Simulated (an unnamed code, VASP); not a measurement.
Ga2CuP2 in VASP and in the unnamed code

```xyz
5
Lattice="3.8511 0.0000 0.0000 -1.9256 3.3352 0.0000 0.0000 0.0000 21.3288" Properties=species:S:1:pos:R:3 pbc="T T T"
P     0.0000    0.0000    4.0000
P     0.0000    2.2235    7.3520
Ga    0.0000    2.2235    4.7861
Ga    1.9256    1.1117    7.9288
Cu    3.8511    2.2235   10.7288
```

Alike in both runs: task single point; functional PBE; dispersion D3(BJ); k mesh 9 × 9 × 1; occupations gaussian, width 0.05 eV; collinear spin.

|  | VASP | unnamed code |
| --- | --- | --- |
| version | VASP 6.6.1 | unnamed code |
| potentials or method | VASP PAW PBE potentials, release 64 (P, Ga_d, Cu) | scalar-relativistic, plane waves, PAW |
| plane-wave cutoff (eV) | 520 | 420 |
| valence electrons in the cell | 47 | 55 |

```tsv
	VASP	unnamed code	unnamed code less VASP
gap on the k mesh at the Fermi level (eV)	none	none	-
rms of the force components (eV/Å)	0.262	0.264	+0.0021
net moment per atom (μB)	0.02	0.02	-0.002
```

A gap of «none» marks a metal or a gap that the smearing closes. VASP's potentials hold 47 valence electrons a cell and the unnamed code's 55, so a difference there can come from the potentials and not from the codes.

Cost of the runs:

|  | VASP | unnamed code |
| --- | --- | --- |
| wall time | not given | 35 s |
| run on | 1 core | 1 thread |
| processor | Intel Xeon 8259CL | Intel Xeon 6975P-C (Granite Rapids) |
| launch command | `mpirun -np 1 vasp_std > vasp.out` | `dft run input.yaml --threads 1 --pin off --max-ram 3072MiB --backend cpu --events-out ev --progress --plain --runs-dir out` |

Each time is that of a single run on a host shared with other jobs, which can slow it. A run may also have computed things that aren't shown. The unnamed code was a development build. These times show the scale of the cost.
